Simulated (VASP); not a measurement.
Set up this calculation in VASP 6.6.1, as the native input.

```yaml
Task: relaxation of cell and atoms
Functional: PBEsol
Potentials_or_basis: VASP PAW PBE potentials, release 64 (Hg, Te)
Cutoff: 500 eV
k_mesh: 4 × 4 × 3
Occupations: fermi-dirac, width 0.05 eV
Spin: no spin polarisation
Dipole_correction: no
Further_INCAR_settings: ALGO = Normal; EDIFF = 1e-07; IBRION = 2; EDIFFG = -0.03; NSW = 80; ISIF = 3
```

The structure of HgTe lies in POSCAR:

```
HgTe
1.0
    2.9925180000     -3.4669290000      0.0000000000
    2.9925180000      3.4669290000      0.0000000000
    0.0000000000      0.0000000000      5.7981570000
Hg Te
2 2
Direct
    0.3430500000      0.6569500000      0.7500000000
    0.6569500000      0.3430500000      0.2500000000
    0.7848090000      0.2151910000      0.7500000000
    0.2151910000      0.7848090000      0.2500000000
```

The input as run:

INCAR

```
SYSTEM = HgTe
PREC = Accurate ; ENCUT = 500
EDIFF = 1E-7 ; ISMEAR = -1
SIGMA = 0.05 ; LREAL = .FALSE.
LASPH = .TRUE. ; NELM = 120
ALGO = Normal ; ISIF = 3
LWAVE = .FALSE. ; LCHARG = .FALSE.
GGA = PS ; IBRION = 2
NSW = 80 ; EDIFFG = -0.03
GGA_COMPAT = .FALSE. ; NELMIN = 4
```

KPOINTS

```
Automatic mesh
0
G
  4 4 3
  0 0 0
```

Potentials or basis: VASP PAW PBE potentials, release 64 (Hg, Te).

Command:

```console
$ cat potpaw_PBE.64/Hg/POTCAR potpaw_PBE.64/Te/POTCAR > POTCAR
$ mpirun -np 1 vasp_std > vasp.out
```

It gave:

- Relaxed volume: 27.18 Å³/atom
- Relaxed cell: a = 4.451 Å, b = 4.451 Å, c = 5.526 Å, α = 90.00°, β = 90.00°, γ = 96.72°
- Space group after relaxing (to 0.1 Å): Cmcm (No. 63)
- Energy gained by relaxing: 35.9 meV/atom
- Ionic steps: 17
- Pressure after relaxing: -0.1 GPa
- Largest force after relaxing: 0.019 eV/Å
- Band gap on the k mesh: zero (bands 18 and 19 overlap by 2.16 eV)

Caveat: the k points lie up to 0.38 Å⁻¹ apart in the final cell, too coarse for converged energies and pressures of a metal; the PAW data sets were made with another functional, which shifts forces and pressure a little; spin-orbit coupling is left out, which moves the levels of the heavy elements.

Run time: 4.8 min on 1 thread of Intel Xeon 8481C, on a shared host, peak memory 0.25 GiB.
